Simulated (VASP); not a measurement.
# Be (Im-3m) in VASP: notebook

The runs below take Be through single point, with PBEsol.

Program: VASP 6.6.1. These are calculated values, not measurements. Logs are shortened: lines on timing, memory, paths and dates and some standing lists are left out, and cuts for length are marked.

**1. The cell of the first run**

It takes space group Im-3m (No. 229, cubic). Conventional cell: a = 2.505 Å, b = 2.505 Å, c = 2.505 Å, α = 90.00°, β = 90.00°, γ = 90.00°. Within 2.9 Å of Be (site symmetry m-3m) lie 14 Be at 2.17 to 2.51 Å.

This isn't the form of Be at room conditions, which is hcp.

**2. Single point, PBEsol**

INCAR reads:

```
SYSTEM = Be
PREC = Accurate
ENCUT = 600
EDIFF = 1E-6
ISMEAR = -1
SIGMA = 0.05
LREAL = .False.
LASPH = .True.
NELM = 120
ALGO = Normal
ISIF = 2
LWAVE = .False.
LCHARG = .False.
GGA = PS
NBANDS = 7
GGA_COMPAT = .False.
```

KPOINTS reads:

```
Automatic mesh
0
Gamma
  26 26 26
  0 0 0
```

POSCAR reads:

```
Be
1.0
   -1.2525578216      1.2525578216      1.2525578216
    1.2525578216     -1.2525578216      1.2525578216
    1.2525578216      1.2525578216     -1.2525578216
Be
1
Direct
    0.0000000000      0.0000000000      0.0000000000
```

Potentials or basis: VASP PAW PBE potentials, release 64 (Be).

Command:

```console
cat potpaw_PBE.64/Be/POTCAR > POTCAR
mpirun -np 1 vasp_std > vasp.out
```

OUTCAR:

```text
SYSTEM = Be
   PREC = Accurate
   ENCUT = 600
   EDIFF = 1E-6
   ISMEAR = -1
   LREAL = .False.
   LASPH = .True.
   NELM = 120
   ISIF = 2
   GGA = PS

 ion  position               nearest neighbor table
   1  0.000  0.000  0.000-

  LATTYP: Found a body centered cubic cell.
 ALAT       =     2.5051156432

  Lattice vectors:

 A1 = (  -1.2525578216,   1.2525578216,   1.2525578216)
 A2 = (   1.2525578216,  -1.2525578216,   1.2525578216)
 A3 = (   1.2525578216,   1.2525578216,  -1.2525578216)

Analysis of symmetry for initial positions (statically):
=====================================================================
 Subroutine PRICEL returns:
 Original cell was already a primitive cell.

 Routine SETGRP: Setting up the symmetry group for a
 body centered cubic supercell.

 Subroutine GETGRP returns: Found 48 space group operations
 (whereof 48 operations were pure point group operations)
 out of a pool of 48 trial point group operations.

The static configuration has the point symmetry O_h .

Analysis of symmetry for dynamics (positions and initial velocities):
=====================================================================
 Subroutine PRICEL returns:
 Original cell was already a primitive cell.

 Routine SETGRP: Setting up the symmetry group for a
 body centered cubic supercell.

 Subroutine GETGRP returns: Found 48 space group operations
 (whereof 48 operations were pure point group operations)
 out of a pool of 48 trial point group operations.

The dynamic configuration has the point symmetry O_h .

 Subroutine INISYM returns: Found 48 space group operations
 (whereof 48 operations are pure point group operations),
 and found     1 'primitive' translations

----------------------------------------------------------------------------------------

                                     Primitive cell

  volume of cell :       7.8606

  direct lattice vectors                    reciprocal lattice vectors
    -1.252557822  1.252557822  1.252557822     0.000000000  0.399183169  0.399183169
     1.252557822 -1.252557822  1.252557822     0.399183169  0.000000000  0.399183169
     1.252557822  1.252557822 -1.252557822     0.399183169  0.399183169  0.000000000

  length of vectors
     2.169493786  2.169493786  2.169493786     0.564530251  0.564530251  0.564530251

  position of ions in fractional coordinates (direct lattice)
     0.000000000  0.000000000  0.000000000

  ion indices of the primitive-cell ions
   primitive index   ion index
                 1           1

----------------------------------------------------------------------------------------

 KPOINTS: Automatic mesh

Automatic generation of k-mesh.
 Grid dimensions read from file:
 generate k-points for:   26   26   26

 Generating k-lattice:

  Cartesian coordinates                     Fractional coordinates (reciprocal lattice)
     0.000000000  0.015353199  0.015353199     0.038461538  0.000000000  0.000000000
     0.015353199  0.000000000  0.015353199     0.000000000  0.038461538  0.000000000
     0.015353199  0.015353199  0.000000000     0.000000000  0.000000000  0.038461538

  Length of vectors
     0.021712702  0.021712702  0.021712702

  Shift w.r.t. Gamma in fractional coordinates (k-lattice)
     0.000000000  0.000000000  0.000000000

 Subroutine IBZKPT returns following result:
 ===========================================

 Found    511 irreducible k-points:

 Following reciprocal coordinates:
            Coordinates               Weight
  0.000000  0.000000  0.000000      1.000000
  0.038462  0.000000  0.000000     12.000000
  0.076923  0.000000  0.000000     12.000000
  0.115385  0.000000  0.000000     12.000000
  0.153846  0.000000  0.000000     12.000000
  0.192308  0.000000  0.000000     12.000000
[... 16 lines left out ...]
  0.346154  0.038462  0.000000     48.000000
  0.384615  0.038462  0.000000     48.000000
 [... further k-points ...]
   k-points           NKPTS =    511   k-points in BZ     NKDIM =    511   number of bands    NBANDS=      7
   number of dos      NEDOS =    301   number of ions     NIONS =      1
   total plane-waves  NPLWV =   5832
   dimension x,y,z NGX =    18 NGY =   18 NGZ =   18
   dimension x,y,z NGXF=    36 NGYF=   36 NGZF=   36
   ions per type =               1
   NGX,Y,Z   is equivalent  to a cutoff of  13.79, 13.79, 13.79 a.u.
   NGXF,Y,Z  is equivalent  to a cutoff of  27.59, 27.59, 27.59 a.u.
 SYSTEM =  Be
   PREC   = accura    normal or accurate (medium, high low for compatibility)
   ISTART =      0    job   : 0-new  1-cont  2-samecut
   ICHARG =      2    charge: 1-file 2-atom 10-const
   ISPIN  =      1    spin polarized calculation?
   LNONCOLLINEAR =      F non collinear calculations
   LSORBIT =      F    spin-orbit coupling
   LASPH  =      T    aspherical Exc in radial PAW
   ENCUT  =  600.0 eV  44.10 Ry    6.64 a.u.   4.33  4.33  4.33*2*pi/ulx,y,z
   NELM   =    120;   NELMIN=  2; NELMDL= -5     # of ELM steps
   EDIFF  = 0.1E-05   stopping-criterion for ELM
   LREAL  =      F    real-space projection
   EDIFFG = 0.1E-04   stopping-criterion for IOM
   NSW    =      0    number of steps for IOM
   IBRION =     -1    ionic relax: 0-MD 1-quasi-New 2-CG
   NFREE  =      0    steps in history (QN), initial steepest desc. (CG)
   ISIF   =      2    stress and relaxation
   ISYM   =      2    0-nonsym 1-usesym 2-fastsym
   POTIM  = 0.5000    time-step for ionic-motion
   TEBEG  =    0.0;   TEEND  =   0.0 temperature during run
   PSTRESS=    0.0 pullay stress
   NELECT =       2.0000    total number of electrons
   NUPDOWN=      -1.0000    fix difference up-down
   EMIN   =  10.00;   EMAX   =-10.00  energy-range for DOS
   EFERMI =   0.00;   METHOD = LEGACY
   ISMEAR =    -1;   SIGMA  =   0.05  broadening in eV -4-tet -1-fermi 0-gaus
   EFERMI_NEDOS =   21; number of points for ismear=-14 and -15
   IALGO  =     38    algorithm
   IMIX   =      4    mixing-type and parameters
     AMIX     =   0.40;   BMIX     =  1.00
     AMIX_MAG =   1.60;   BMIX_MAG =  1.00
  volume/ion in A,a.u.               =       7.86        53.05
  Fermi-wavevector in a.u.,A,eV,Ry     =   1.037370  1.960345 14.641728  1.076137
  Thomas-Fermi vector in A             =   2.171805
   LORBIT       =      0    0 simple, 1 ext, 2 COOP (PROOUT), +10 PAW based schemes
   GGA     = PS    functional components
   LHFCALC =     F    Hartree Fock is set to
   AEXX    =    0.0000 exact exchange contribution
   IVDW    =     0    specifies the selected vdW correction
   LEPSILON=     F    determine dielectric tensor
   LRPA    =     F    only Hartree local field effects (RPA)
 non-spin polarized calculation
  energy-cutoff  :      600.00
  volume of cell :        7.86
 maximum number of plane-waves:       274
 NGX is ok and might be reduce to    18

 number of electron       2.0000000 magnetization

 Free energy of the ion-electron system (eV)
  ---------------------------------------------------
  ext. energy  EPLUGINS =         0.00000000
  ---------------------------------------------------
  free energy    TOTEN  =        -3.90149781 eV

  energy without entropy =       -3.90089450  energy(sigma->0) =       -3.90119615

 E-fermi :   7.9143     XC(G=0): -10.6325

 val. band max:        7.9063526147   @ k =   0.3462   0.2692   0.0000
 cond. band min:       7.9232618784   @ k =   0.2692   0.2692   0.1538
 fundamental gap:      0.0169092637
 Fermi energy:         7.9143064084

 k-point     1 :       0.0000    0.0000    0.0000
  band No.  band energies     occupation
      1      -4.3125      2.00000
      2      27.2920      0.00000
      3      27.2920      0.00000
      4      27.2920      0.00000
      5      38.6559      0.00000
      6      38.6559      0.00000
      7      38.6559      0.00000

 k-point     2 :       0.0385    0.0000    0.0000
  band No.  band energies     occupation
      1      -4.2607      2.00000
      2      27.0369      0.00000
      3      27.0748      0.00000
      4      27.2306      0.00000
      5      37.9252      0.00000
      6      37.9308      0.00000
      7      39.0098      0.00000

 k-point     3 :       0.0769    0.0000    0.0000
  band No.  band energies     occupation
      1      -4.1052      2.00000
      2      26.2535      0.00000
      3      26.4954      0.00000
      4      27.0488      0.00000
      5      36.2722      0.00000
      6      36.6003      0.00000
      7      39.6269      0.00000

 k-point     4 :       0.1154    0.0000    0.0000
  band No.  band energies     occupation
      1      -3.8460      2.00000
      2      24.9414      0.00000
      3      25.7016      0.00000
      4      26.7554      0.00000
      5      34.9087      0.00000
      6      35.2330      0.00000
      7      39.0885      0.00000

 k-point     5 :       0.1538    0.0000    0.0000
  band No.  band energies     occupation
      1      -3.4832      2.00000
      2      23.2016      0.00000
      3      24.8224      0.00000
      4      26.3693      0.00000
      5      33.9494      0.00000
      6      34.0321      0.00000
      7      38.8408      0.00000

 k-point     6 :       0.1923    0.0000    0.0000
  band No.  band energies     occupation
      1      -3.0169      2.00000
      2      21.2078      0.00000
      3      23.9420      0.00000
      4      25.9190      0.00000
      5      32.7825      0.00000
      6      33.5482      0.00000
      7      38.8711      0.00000

 k-point     7 :       0.2308    0.0000    0.0000
  band No.  band energies     occupation
      1      -2.4484      2.00000
      2      19.1151      0.00000
      3      23.1109      0.00000
      4      25.4383      0.00000
      5      31.7442      0.00000
      6      33.3375      0.00000
      7      39.1536      0.00000
[... 121 lines left out ...]
 k-point    20 :       0.2308    0.0385   -0.0000
  band No.  band energies     occupation
      1      -2.0869      2.00000
      2      18.0818      0.00000
      3      22.5331      0.00000
      4      24.8583      0.00000
      5      31.6972      0.00000
      6      33.3040      0.00000
      7      39.4098      0.00000

 k-point    21 :       0.2692    0.0385    0.0000
  band No.  band energies     occupation
      1      -1.3702      2.00000
      2      16.0228      0.00000
      3      21.8366      0.00000
      4      24.3567      0.00000
      5      30.9329      0.00000
      6      33.3626      0.00000
      7      40.0060      0.00000

 k-point    22 :       0.3077    0.0385   -0.0000
  band No.  band energies     occupation
      1      -0.5640      2.00000
      2      14.0576      0.00000
      3      21.2427      0.00000
      4      23.9055      0.00000
      5      30.2877      0.00000
      6      33.5212      0.00000
      7      40.7668      0.00000

 k-point    23 :       0.3462    0.0385    0.0000
  band No.  band energies     occupation
      1       0.3141      2.00000
      2      12.2308      0.00000
      3      20.7599      0.00000
      4      23.5248      0.00000
      5      29.7666      0.00000
      6      33.7343      0.00000
      7      41.6518      0.00000

 k-point    24 :       0.3846    0.0385    0.0000
  band No.  band energies     occupation
      1       1.2250      2.00000
      2      10.5975      0.00000
      3      20.3937      0.00000
      4      23.2287      0.00000
      5      29.3733      0.00000
      6      33.9563      0.00000
      7      42.6009      0.00000

 [... further k-points ...]

------------------------ aborting loop because EDIFF is reached ----------------------------------------

  FORCE on cell =-STRESS in cart. coord.  units (eV):
  Direction    XX          YY          ZZ          XY          YZ          ZX
  --------------------------------------------------------------------------------------
  -------------------------------------------------------------------------------------
  Total       -0.0715693     -0.0715693     -0.0715693      0.0000000     -0.0000000      0.0000000
  in kB      -14.5876048    -14.5876048    -14.5876048      0.0000000     -0.0000000      0.0000000
  external PRESSURE =     -14.5876048 kB  Pullay stress =       0.0000000 kB

 VOLUME and BASIS-vectors are now :
 -----------------------------------------------------------------------------
  energy-cutoff  :      600.00
  volume of cell :        7.86
      direct lattice vectors                 reciprocal lattice vectors
    -1.252557822  1.252557822  1.252557822     0.000000000  0.399183169  0.399183169
     1.252557822 -1.252557822  1.252557822     0.399183169  0.000000000  0.399183169
     1.252557822  1.252557822 -1.252557822     0.399183169  0.399183169  0.000000000

 POSITION                                       TOTAL-FORCE (eV/Angst)
 -----------------------------------------------------------------------------------
      0.00000      0.00000      0.00000         0.000000     -0.000000     -0.000000
 -----------------------------------------------------------------------------------
    total drift:                                0.000000     -0.000000      0.000000

  FREE ENERGIE OF THE ION-ELECTRON SYSTEM (eV)
  ---------------------------------------------------
  free  energy   TOTEN  =        -3.9014978122 eV

  energy  without entropy=       -3.9008944976  energy(sigma->0) =       -3.90119615
```

Run time: 14 s. Hardware: 1 thread of Intel Xeon (Emerald Rapids), shared host; peak memory 0.14 GiB.

What came out:

```yaml
Free_energy: -3.9015 eV
Pressure: -1.5 GPa
Band_gap_on_the_k_mesh: zero (bands 1 and 2 overlap by 5.29 eV)
```

Levels at points of the mesh, in eV from the Fermi level:
```csv
k point,band 1,band 2,band 3,band 4
"(0.00, 0.00, 0.00)",-12.23,19.38,19.38,19.38
"(0.50, 0.00, 0.00)",-5.23,0.40,12.25,15.46
"(0.50, 0.50, 0.50)",3.96,3.96,3.96,9.82
```

Caveat: the PAW data sets were made with another functional, which shifts forces and pressure a little.

(Part 1 of 2 ends here.)

The gap in the log of VASP goes by the Fermi energy; the results here count the filled bands.